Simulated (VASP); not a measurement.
# BaTiO3 (Pm-3m) in VASP: single point with PBE

Aim: the single point of BaTiO3 with PBE.

All numbers are computed with VASP 6.6.1; they aren't measurements. Logs are shortened: lines on timing, memory, paths and dates and some standing lists are left out, and cuts for length are marked.

## 1. The cell of the first run

The structure is cubic, space group Pm-3m (No. 221). Conventional cell: a = 4.019 Å, b = 4.019 Å, c = 4.019 Å, α = 90.00°, β = 90.00°, γ = 90.00°. Within 3.7 Å of Ba (site symmetry m-3m) lie 12 O at 2.84 Å and 8 Ti at 3.48 Å. Within 2.7 Å of Ti (site symmetry m-3m) lie 6 O at 2.01 Å. Within 2.7 Å of O (site symmetry 4/mmm) lie 2 Ti at 2.01 Å.

## 2. Single point, PBE

INCAR reads:

```
  PREC = Accurate
  ENCUT = 600
  EDIFF = 1E-6
  ISMEAR = 0
  SIGMA = 0.02
  LREAL = F
  LASPH = T
  NELM = 120
  ALGO = Normal
  ISIF = 2
  LWAVE = F
  LCHARG = T
  GGA = PE
  LELF = T
  LVHAR = T
  NBANDS = 28
  GGA_COMPAT = F
```

KPOINTS reads:

```
Automatic mesh
0
Gamma
  8 8 8
```

POSCAR reads:

```
BaTiO3
1.0
    4.0194779350      0.0000000000      0.0000000000
    0.0000000000      4.0194779350      0.0000000000
    0.0000000000      0.0000000000      4.0194779350
Ba Ti O
1 1 3
Direct
    0.0000000000      0.0000000000      0.0000000000
    0.5000000000      0.5000000000      0.5000000000
    0.5000000000      0.5000000000      0.0000000000
    0.0000000000      0.5000000000      0.5000000000
    0.5000000000      0.0000000000      0.5000000000
```

Potentials or basis: VASP PAW PBE potentials, release 64 (Ba_sv, Ti_sv, O).

Started as:

```bash
$ cat potpaw_PBE.64/Ba_sv/POTCAR potpaw_PBE.64/Ti_sv/POTCAR potpaw_PBE.64/O/POTCAR > POTCAR
$ mpirun -np 1 vasp_std > vasp.out
```

OUTCAR:

```text
PREC = Accurate
   ENCUT = 600
   EDIFF = 1E-6
   ISMEAR = 0
   LREAL = F
   LASPH = T
   NELM = 120
   ISIF = 2
   GGA = PE

 ion  position               nearest neighbor table
   1  0.000  0.000  0.000-   3 2.84   4 2.84   5 2.84   4 2.84   5 2.84   3 2.84   4 2.84   4 2.84
                             3 2.84   5 2.84   5 2.84   3 2.84   2 3.48   2 3.48   2 3.48   2 3.48
   2  0.500  0.500  0.500-   3 2.01   4 2.01   5 2.01   3 2.01   5 2.01   4 2.01   1 3.48   1 3.48
                             1 3.48   1 3.48   1 3.48   1 3.48   1 3.48   1 3.48
   3  0.500  0.500  0.000-   2 2.01   2 2.01   1 2.84   1 2.84   1 2.84   1 2.84
   4  0.000  0.500  0.500-   2 2.01   2 2.01   1 2.84   1 2.84   1 2.84   1 2.84
   5  0.500  0.000  0.500-   2 2.01   2 2.01   1 2.84   1 2.84   1 2.84   1 2.84

  LATTYP: Found a simple cubic cell.
 ALAT       =     4.0194779350

  Lattice vectors:

 A1 = (   4.0194779350,   0.0000000000,   0.0000000000)
 A2 = (   0.0000000000,   4.0194779350,   0.0000000000)
 A3 = (   0.0000000000,   0.0000000000,   4.0194779350)

Analysis of symmetry for initial positions (statically):
=====================================================================
 Subroutine PRICEL returns:
 Original cell was already a primitive cell.

 Routine SETGRP: Setting up the symmetry group for a
 simple cubic supercell.

 Subroutine GETGRP returns: Found 48 space group operations
 (whereof 48 operations were pure point group operations)
 out of a pool of 48 trial point group operations.

The static configuration has the point symmetry O_h .

Analysis of symmetry for dynamics (positions and initial velocities):
=====================================================================
 Subroutine PRICEL returns:
 Original cell was already a primitive cell.

 Routine SETGRP: Setting up the symmetry group for a
 simple cubic supercell.

 Subroutine GETGRP returns: Found 48 space group operations
 (whereof 48 operations were pure point group operations)
 out of a pool of 48 trial point group operations.

The dynamic configuration has the point symmetry O_h .

 Subroutine INISYM returns: Found 48 space group operations
 (whereof 48 operations are pure point group operations),
 and found     1 'primitive' translations

----------------------------------------------------------------------------------------

                                     Primitive cell

  volume of cell :      64.9395

  direct lattice vectors                    reciprocal lattice vectors
     4.019477935  0.000000000  0.000000000     0.248788528  0.000000000  0.000000000
     0.000000000  4.019477935  0.000000000     0.000000000  0.248788528  0.000000000
     0.000000000  0.000000000  4.019477935     0.000000000  0.000000000  0.248788528

  length of vectors
     4.019477935  4.019477935  4.019477935     0.248788528  0.248788528  0.248788528

  position of ions in fractional coordinates (direct lattice)
     0.000000000  0.000000000  0.000000000
     0.500000000  0.500000000  0.500000000
     0.500000000  0.500000000  0.000000000
     0.000000000  0.500000000  0.500000000
     0.500000000  0.000000000  0.500000000

  ion indices of the primitive-cell ions
   primitive index   ion index
                 1           1
                 2           2
                 3           3
                 4           4
                 5           5

----------------------------------------------------------------------------------------

 KPOINTS: Automatic mesh

Automatic generation of k-mesh.
 Grid dimensions read from file:
 generate k-points for:    8    8    8

 Generating k-lattice:

  Cartesian coordinates                     Fractional coordinates (reciprocal lattice)
     0.031098566  0.000000000  0.000000000     0.125000000  0.000000000  0.000000000
     0.000000000  0.031098566  0.000000000     0.000000000  0.125000000  0.000000000
     0.000000000  0.000000000  0.031098566     0.000000000  0.000000000  0.125000000

  Length of vectors
     0.031098566  0.031098566  0.031098566

  Shift w.r.t. Gamma in fractional coordinates (k-lattice)
     0.000000000  0.000000000  0.000000000

 Subroutine IBZKPT returns following result:
 ===========================================

 Found     35 irreducible k-points:

 Following reciprocal coordinates:
            Coordinates               Weight
  0.000000  0.000000  0.000000      1.000000
  0.125000  0.000000  0.000000      6.000000
  0.250000  0.000000  0.000000      6.000000
  0.375000  0.000000  0.000000      6.000000
  0.500000  0.000000  0.000000      3.000000
  0.125000  0.125000  0.000000     12.000000
[... 16 lines left out ...]
  0.375000  0.375000  0.125000     24.000000
  0.500000  0.375000  0.125000     24.000000
 [... further k-points ...]
   k-points           NKPTS =     35   k-points in BZ     NKDIM =     35   number of bands    NBANDS=     28
   number of dos      NEDOS =    301   number of ions     NIONS =      5
   total plane-waves  NPLWV =  32768
   dimension x,y,z NGX =    32 NGY =   32 NGZ =   32
   dimension x,y,z NGXF=    64 NGYF=   64 NGZF=   64
   ions per type =               1   1   3
   NGX,Y,Z   is equivalent  to a cutoff of  13.24, 13.24, 13.24 a.u.
   NGXF,Y,Z  is equivalent  to a cutoff of  26.47, 26.47, 26.47 a.u.
 SYSTEM =  unknown system
   PREC   = accura    normal or accurate (medium, high low for compatibility)
   ISTART =      0    job   : 0-new  1-cont  2-samecut
   ICHARG =      2    charge: 1-file 2-atom 10-const
   ISPIN  =      1    spin polarized calculation?
   LNONCOLLINEAR =      F non collinear calculations
   LSORBIT =      F    spin-orbit coupling
   LASPH  =      T    aspherical Exc in radial PAW
   ENCUT  =  600.0 eV  44.10 Ry    6.64 a.u.   8.03  8.03  8.03*2*pi/ulx,y,z
   NELM   =    120;   NELMIN=  2; NELMDL= -5     # of ELM steps
   EDIFF  = 0.1E-05   stopping-criterion for ELM
   LREAL  =      F    real-space projection
   EDIFFG = 0.1E-04   stopping-criterion for IOM
   NSW    =      0    number of steps for IOM
   IBRION =     -1    ionic relax: 0-MD 1-quasi-New 2-CG
   NFREE  =      0    steps in history (QN), initial steepest desc. (CG)
   ISIF   =      2    stress and relaxation
   ISYM   =      2    0-nonsym 1-usesym 2-fastsym
   POTIM  = 0.5000    time-step for ionic-motion
   TEBEG  =    0.0;   TEEND  =   0.0 temperature during run
   PSTRESS=    0.0 pullay stress
   NELECT =      40.0000    total number of electrons
   NUPDOWN=      -1.0000    fix difference up-down
   EMIN   =  10.00;   EMAX   =-10.00  energy-range for DOS
   EFERMI =   0.00;   METHOD = LEGACY
   ISMEAR =     0;   SIGMA  =   0.02  broadening in eV -4-tet -1-fermi 0-gaus
   EFERMI_NEDOS =   21; number of points for ismear=-14 and -15
   IALGO  =     38    algorithm
   IMIX   =      4    mixing-type and parameters
     AMIX     =   0.40;   BMIX     =  1.00
     AMIX_MAG =   1.60;   BMIX_MAG =  1.00
  volume/ion in A,a.u.               =      12.99        87.65
  Fermi-wavevector in a.u.,A,eV,Ry     =   1.392917  2.632231 26.398258  1.940217
  Thomas-Fermi vector in A             =   2.516613
   LORBIT       =      0    0 simple, 1 ext, 2 COOP (PROOUT), +10 PAW based schemes
   GGA     = PE    functional components
   LHFCALC =     F    Hartree Fock is set to
   AEXX    =    0.0000 exact exchange contribution
   IVDW    =     0    specifies the selected vdW correction
   LEPSILON=     F    determine dielectric tensor
   LRPA    =     F    only Hartree local field effects (RPA)
 non-spin polarized calculation
 Gauss-broadening in eV      SIGMA  =   0.02
  energy-cutoff  :      600.00
  volume of cell :       64.94
 maximum number of plane-waves:      2216
   NGX = 17   NGY = 17   NGZ = 17

 number of electron      40.0000005 magnetization

 Free energy of the ion-electron system (eV)
  ---------------------------------------------------
  ext. energy  EPLUGINS =         0.00000000
  ---------------------------------------------------
  free energy    TOTEN  =       -39.98850682 eV

  energy without entropy =      -39.98850682  energy(sigma->0) =      -39.98850682

 E-fermi :   3.9792     XC(G=0): -11.1930

 val. band max:        3.7348905974   @ k =   0.5000   0.5000   0.5000
 cond. band min:       5.4550584624   @ k =   0.0000   0.0000   0.0000
 fundamental gap:      1.7201678650
 Fermi energy:         3.9791948485

 k-point     1 :       0.0000    0.0000    0.0000
  band No.  band energies     occupation
      1     -52.9560      2.00000
      2     -29.1605      2.00000
      3     -29.1605      2.00000
      4     -29.1605      2.00000
      5     -21.1071      2.00000
      6     -13.1291      2.00000
[... 20 lines left out ...]
     27       8.7725      0.00000
     28      10.9819      0.00000

 k-point     2 :       0.1250    0.0000    0.0000
  band No.  band energies     occupation
      1     -52.9559      2.00000
      2     -29.1677      2.00000
      3     -29.1602      2.00000
      4     -29.1602      2.00000
      5     -21.0911      2.00000
      6     -13.1346      2.00000
[... 20 lines left out ...]
     27       9.0758      0.00000
     28      11.3544      0.00000

 k-point     3 :       0.2500    0.0000    0.0000
  band No.  band energies     occupation
      1     -52.9556      2.00000
      2     -29.1851      2.00000
      3     -29.1596      2.00000
      4     -29.1596      2.00000
      5     -21.0521      2.00000
      6     -13.1913      2.00000
[... 20 lines left out ...]
     27       9.8734      0.00000
     28      12.0456      0.00000

 k-point     4 :       0.3750    0.0000    0.0000
  band No.  band energies     occupation
      1     -52.9552      2.00000
      2     -29.2023      2.00000
      3     -29.1589      2.00000
      4     -29.1589      2.00000
      5     -21.0123      2.00000
      6     -13.2878      2.00000
[... 578 lines left out ...]
     27      12.0172      0.00000
     28      12.1698      0.00000

 k-point    23 :       0.3750    0.3750    0.1250
  band No.  band energies     occupation
      1     -52.9543      2.00000
      2     -29.1996      2.00000
      3     -29.1993      2.00000
      4     -29.1644      2.00000
      5     -20.9359      2.00000
      6     -12.8536      2.00000
[... 20 lines left out ...]
     27      11.9213      0.00000
     28      12.5411      0.00000

 k-point    24 :       0.5000    0.3750    0.1250
  band No.  band energies     occupation
      1     -52.9542      2.00000
      2     -29.2064      2.00000
      3     -29.1991      2.00000
      4     -29.1641      2.00000
      5     -20.9246      2.00000
      6     -12.7983      2.00000
[... 20 lines left out ...]
     27      11.8654      0.00000
     28      12.6592      0.00000

 [... further k-points ...]

------------------------ aborting loop because EDIFF is reached ----------------------------------------

  FORCE on cell =-STRESS in cart. coord.  units (eV):
  Direction    XX          YY          ZZ          XY          YZ          ZX
  --------------------------------------------------------------------------------------
  -------------------------------------------------------------------------------------
  Total        0.6173122      0.6173122      0.6173122      0.0000000     -0.0000000     -0.0000000
  in kB       15.2302300     15.2302300     15.2302300      0.0000000     -0.0000000     -0.0000000
  external PRESSURE =      15.2302300 kB  Pullay stress =       0.0000000 kB

 VOLUME and BASIS-vectors are now :
 -----------------------------------------------------------------------------
  energy-cutoff  :      600.00
  volume of cell :       64.94
      direct lattice vectors                 reciprocal lattice vectors
     4.019477935  0.000000000  0.000000000     0.248788528  0.000000000  0.000000000
     0.000000000  4.019477935  0.000000000     0.000000000  0.248788528  0.000000000
     0.000000000  0.000000000  4.019477935     0.000000000  0.000000000  0.248788528

 POSITION                                       TOTAL-FORCE (eV/Angst)
 -----------------------------------------------------------------------------------
      0.00000      0.00000      0.00000         0.000000      0.000000      0.000000
      2.00974      2.00974      2.00974         0.000000      0.000000      0.000000
      2.00974      2.00974      0.00000         0.000000      0.000000      0.000000
      0.00000      2.00974      2.00974         0.000000      0.000000      0.000000
      2.00974      0.00000      2.00974         0.000000      0.000000      0.000000
 -----------------------------------------------------------------------------------
    total drift:                                0.000000     -0.000000     -0.000000

  FREE ENERGIE OF THE ION-ELECTRON SYSTEM (eV)
  ---------------------------------------------------
  free  energy   TOTEN  =       -39.9885068241 eV

  energy  without entropy=      -39.9885068241  energy(sigma->0) =      -39.98850682
```

It took 81 s on 1 thread of Intel Xeon 8481C, shared host; peak memory 0.23 GiB.

What came out:

```yaml
Free_energy: -39.9885 eV
Pressure: 1.5 GPa
Band_gap_on_the_k_mesh: 1.72 eV (least direct gap 1.88 eV)
```

Caveat: spin-orbit coupling is left out, which moves the levels of the heavy elements.
